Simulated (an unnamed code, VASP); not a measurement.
**Two plane-wave programs on MoS2**

File INCAR:

```
SYSTEM = MoS2
PREC     = Accurate       ! precision mode
ENCUT    = 520            ! plane-wave cutoff, eV
EDIFF    = 1E-7           ! SCF threshold, eV
ISMEAR   = 0              ! smearing method
SIGMA    = 0.15           ! smearing width, eV
LREAL    = .FALSE.        ! projectors in reciprocal space
LASPH    = .TRUE.         ! aspherical terms in the spheres
NELM     = 60             ! most SCF steps
ALGO     = Fast           ! electronic algorithm
ISIF     = 2              ! what is computed and relaxed
LWAVE    = .FALSE.        ! write WAVECAR
LCHARG   = .TRUE.         ! write CHGCAR
GGA      = PE             ! functional
IVDW     = 12             ! dispersion correction
LELF     = .TRUE.         ! ELF
LVHAR    = .TRUE.       
NBANDS   = 20             ! bands
```

KPOINTS

```
regular mesh
0
G
  18 18 18
  0 0 0
```

Contents of POSCAR:

```
MoS2
1.0
    1.6877075002      0.9743983796      5.1352255127
   -1.6877075002      0.9743983796      5.1352255127
    0.0000000000     -1.9487967591      5.1352255127
Mo S
1 2
Direct
    0.0000000000      0.0000000000      0.0000000000
    0.7563304588      0.7563304588      0.7563304588
    0.2436695412      0.2436695412      0.2436695412
```

Input for the unnamed code:

```yaml
crystal:
  lattice:
    - [1.6877075002, 0.9743983796, 5.1352255127]
    - [-1.6877075002, 0.9743983796, 5.1352255127]
    - [0.0, -1.9487967591, 5.1352255127]
  atoms:
    - { symbol: Mo, position: [0.0, 0.0, 0.0] }
    - { symbol: S, position: [0.7563304588, 0.7563304588, 0.7563304588] }
    - { symbol: S, position: [0.2436695412, 0.2436695412, 0.2436695412] }
basis:
  ecutwfc: 420
kpoints:
  mp_grid: { grid: [18, 18, 18] }
hamiltonian:
  xc: pbe
  dispersion: d3bj
scf:
  occupations: { method: gaussian, width: 0.15 }
output:
  forces: true
  stress: true
  eigenvalues: true
```

Alike in both runs: task single point; functional PBE; dispersion D3(BJ); k mesh 18 × 18 × 18; occupations gaussian, width 0.15 eV; no spin polarisation.

|  | VASP | unnamed code |
| --- | --- | --- |
| version | VASP 6.6.1 | unnamed code |
| potentials or method | VASP PAW PBE potentials, release 64 (Mo_sv, S) | scalar-relativistic, plane waves, PAW |
| plane-wave cutoff (eV) | 520 | 420 |
| valence electrons in the cell | 26 | 26 |

The unnamed code gave:

| Quantity | Value |
| --- | --- |
| gap on the k mesh at the Fermi level (eV) | none |
| pressure (GPa) | 4.5 |
| traceless stress, the component that is largest in VASP (GPa) | 14.88 |
| rms of the force components (eV/Å) | 0.360 |

Question: What did VASP give for the same quantities?

Answer: gap on the k mesh at the Fermi level (eV): none; pressure (GPa): 4.4; traceless stress, the component that is largest in VASP (GPa): 14.94; rms of the force components (eV/Å): 0.356.

Atom by atom the forces differ by 0.004 eV/Å (rms over components). A gap of «none» marks a metal or a gap that the smearing closes.

How long it took:

- unnamed code: 7 s of wall time on 1 thread of an AMD EPYC 9R45 (Zen 5), started by `dft run input.yaml --threads 1 --pin off --max-ram 2560MiB --backend cpu --events-out ev --progress --plain --runs-dir out`.

Each time is that of a single run on a host shared with other jobs, which can slow it. A time includes anything else that the run computed. The unnamed code was a development build.
